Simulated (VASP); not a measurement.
A run of VASP 6.6.1:

File INCAR:

```
  PREC = Accurate
  ENCUT = 520
  EDIFF = 1E-8
  ISMEAR = -1
  SIGMA = 0.08
  LREAL = False
  LASPH = True
  NELM = 150
  ALGO = Normal
  ISIF = 2
  LWAVE = False
  LCHARG = False
  ISPIN = 2
  MAGMOM = 1.5
  LORBIT = 11
  LMAXMIX = 4
  GGA = PE
  LEFG = True
  NBANDS = 16
```

The input KPOINTS:

```
regular mesh
0
Gamma
  15 15 15
```

POSCAR

```
V
1.0
    0.0000000000      1.9340762762      1.8192000000
    1.9340762762      0.0000000000      1.8192000000
    1.9340762762      1.9340762762      0.0000000000
V
1
Direct
    0.0000000000      0.0000000000      0.0000000000
```

Potentials or basis: VASP PAW PBE potentials, release 64 (V_sv).

Launch:

```sh
$ cat potpaw_PBE.64/V_sv/POTCAR > POTCAR
$ mpirun -np 1 vasp_std > vasp.out
```

Hardware: 1 thread of Intel(R) Xeon(R) Platinum 8259CL CPU @ 2.50GHz (Skylake/Cascade Lake), with other jobs on the host.

Q: How long does it take, and how much memory?

A: Wall time 110 s on 1 thread of Intel(R) Xeon(R) Platinum 8259CL CPU @ 2.50GHz (Skylake/Cascade Lake) (shared host), peak memory 0.2 GiB. Counts: scf iterations 16, k points 288.
